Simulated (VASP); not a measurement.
NiF, 2 atoms in the cell. Symmetry: P6/mmm, No. 191, hexagonal system. Conventional cell: a = 2.710 Å, b = 2.710 Å, c = 4.001 Å, α = 90.00°, β = 90.00°, γ = 120.00°. Ni (site symmetry 6/mmm) has 2 F at 2.00 Å and 6 Ni at 2.71 Å within 2.8 Å. F (site symmetry 6/mmm) has 2 Ni at 2.00 Å and 6 F at 2.71 Å within 2.8 Å. The cell was generated, and may not be a known phase.

```yaml
Program: VASP 6.6.1
Task: relaxation of cell and atoms
Functional: PBE
Potentials_or_basis: VASP PAW PBE potentials, release 64 (Ni, F)
Cutoff: 600 eV
k_mesh: 6 × 6 × 4
Occupations: gaussian, width 0.1 eV
Spin: collinear spin, ferromagnetic start
Starting_moments: "[2.0, 0.0] μB"
Dipole_correction: no
Further_INCAR_settings: ALGO = Normal; EDIFF = 1e-07; IBRION = 2; EDIFFG = -0.04; NSW = 90; ISIF = 3
```

Potentials or basis: VASP PAW PBE potentials, release 64 (Ni, F).

Command:

```bash
$ cat potpaw_PBE.64/Ni/POTCAR potpaw_PBE.64/F/POTCAR > POTCAR
$ mpirun -np 1 vasp_std > vasp.out
```

Hardware: 1 thread of Intel Xeon 8481C, on a shared host.

Q: How long does it take, and how much memory?

A: It took 5.3 min on 1 thread of Intel Xeon 8481C (shared host), peak memory 0.18 GiB. Counts: scf iterations 259, k points 21, ion steps 10.
